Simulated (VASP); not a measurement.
## ScHBr2: relaxation of cell and atoms with PBE

Crystal: ScHBr2.

```
Sc H Br
1.0
     5.29011    0.01120   -0.04568
     0.01120    5.26607    0.04303
    -0.06809    0.06413    8.05112
Sc H Br
2 2 4
Direct
  0.00662 0.95914 0.52179
  0.99019 0.00797 0.99682
  0.01585 0.94872 0.25243
  0.00708 0.01228 0.70973
  0.50761 0.96341 0.49931
  0.47185 0.05912 0.00851
  0.01122 0.53781 0.52163
  0.98958 0.51155 0.98978
```

```json
{
  "Program": "VASP 6.6.1",
  "Task": "relaxation of cell and atoms",
  "Functional": "PBE",
  "Potentials or basis": "VASP PAW PBE potentials, release 64 (Sc_sv, H, Br)",
  "Cutoff": "600 eV",
  "k mesh": "4 × 4 × 2",
  "Occupations": "gaussian, width 0.1 eV",
  "Spin": "no spin polarisation",
  "Dipole correction": "no",
  "Further INCAR settings": "ALGO = Normal; EDIFF = 1e-07; IBRION = 2; EDIFFG = -0.025; NSW = 80; ISIF = 3"
}
```

```yaml
Relaxed_volume: 27.29 Å³/atom
Relaxed_cell: a = 5.279 Å, b = 5.278 Å, c = 7.838 Å, α = 89.73°, β = 89.99°, γ = 90.01°
Space_group_after_relaxing_to_0.1_Å: Pm (No. 6)
Energy_gained_by_relaxing: 206.3 meV/atom
Ionic_steps: 23
Pressure_after_relaxing: 0.1 GPa
Largest_force_after_relaxing: 0.025 eV/Å
Band_gap_on_the_k_mesh: 1.79 eV
```

Forces on the atoms (eV/Å):
```
Sc  -0.010  0.012  0.002
Sc   0.010 -0.008 -0.016
H    0.012 -0.015 -0.008
H    0.006  0.014  0.011
Br  -0.013  0.015  0.007
Br  -0.013 -0.021 -0.003
Br  -0.002 -0.008  0.006
Br   0.010  0.011  0.002
```

Step by step:
```tsv
step	energy change (eV)	largest force (eV/Å)	pressure (GPa)	volume (Å³)
1	0.0000	5.4694	2.94	224.26
2	-1.2425	0.3813	-2.75	241.23
3	-1.2868	0.7720	-2.04	237.08
4	-1.4766	0.4998	-0.78	225.79
5	-1.5309	0.5632	0.58	216.79
6	-1.5777	0.2922	0.30	216.78
7	-1.5844	0.2196	0.21	216.75
8	-1.6010	0.1630	0.02	218.10
9	-1.6083	0.1498	-0.17	219.82
10	-1.6176	0.1474	-0.03	219.12
11	-1.6260	0.1802	0.31	217.56
12	-1.6314	0.1578	0.23	217.86
13	-1.6417	0.1068	0.00	218.77
14	-1.6351	0.1464	-0.43	220.55
15	-1.6435	0.0834	-0.14	219.33
16	-1.6459	0.0596	-0.05	218.86
17	-1.6467	0.0406	0.05	218.39
18	-1.6474	0.0403	0.03	218.52
19	-1.6482	0.0436	-0.02	218.90
20	-1.6489	0.0372	-0.03	218.93
21	-1.6497	0.0309	-0.06	218.98
22	-1.6498	0.0295	-0.06	218.99
23	-1.6503	0.0248	0.06	218.36
```

Final structure:
```yaml
crystal:
  lattice:
    - [5.27879, -0.00022, 0.00053]
    - [-0.00054, 5.27761, 0.01180]
    - [-0.00002, 0.01954, 7.83789]
  atoms:
    - { symbol: Sc, position: [0.00095, 0.98919, 0.50028] }
    - { symbol: Sc, position: [0.97967, 0.02262, 0.00032] }
    - { symbol: H, position: [0.01094, 0.99444, 0.24940] }
    - { symbol: H, position: [0.01188, 0.98991, 0.75126] }
    - { symbol: Br, position: [0.50652, 0.98184, 0.50006] }
    - { symbol: Br, position: [0.48992, 0.01937, 0.00084] }
    - { symbol: Br, position: [0.01041, 0.48815, 0.49852] }
    - { symbol: Br, position: [0.98972, 0.51449, 0.99931] }
```

Levels at points of the mesh, in eV from the valence-band top:
| k point | band 23 | band 24 | band 25 | band 26 | band 27 | band 28 | band 29 | band 30 |
| --- | --- | --- | --- | --- | --- | --- | --- | --- |
| (0.00, 0.00, 0.00) | -0.86 | -0.85 | -0.53 | 0.00 | 1.79 | 1.83 | 1.85 | 1.96 |
| (0.50, 0.00, 0.00) | -1.42 | -1.06 | -0.80 | -0.34 | 1.85 | 2.61 | 2.75 | 2.82 |
| (0.00, 0.50, 0.00) | -1.42 | -1.06 | -0.80 | -0.34 | 1.87 | 2.60 | 2.76 | 2.82 |
| (0.50, 0.50, 0.00) | -1.03 | -0.92 | -0.35 | -0.22 | 2.92 | 2.92 | 3.18 | 3.18 |
| (0.00, 0.00, 0.50) | -0.95 | -0.94 | -0.91 | -0.90 | 1.86 | 1.92 | 2.14 | 2.15 |
| (0.50, 0.00, 0.50) | -1.52 | -1.49 | -1.01 | -1.00 | 2.17 | 2.24 | 2.83 | 2.90 |
| (0.00, 0.50, 0.50) | -1.53 | -1.50 | -1.01 | -1.00 | 2.17 | 2.23 | 2.83 | 2.89 |
| (0.50, 0.50, 0.50) | -1.76 | -1.65 | -0.30 | -0.27 | 3.06 | 3.07 | 3.11 | 3.13 |

Wall time 20 min on 1 thread of AMD EPYC 9R45 96-Core Processor (Zen 5), on a shared host, peak memory 0.42 GiB.

A k mesh can miss the band edges.
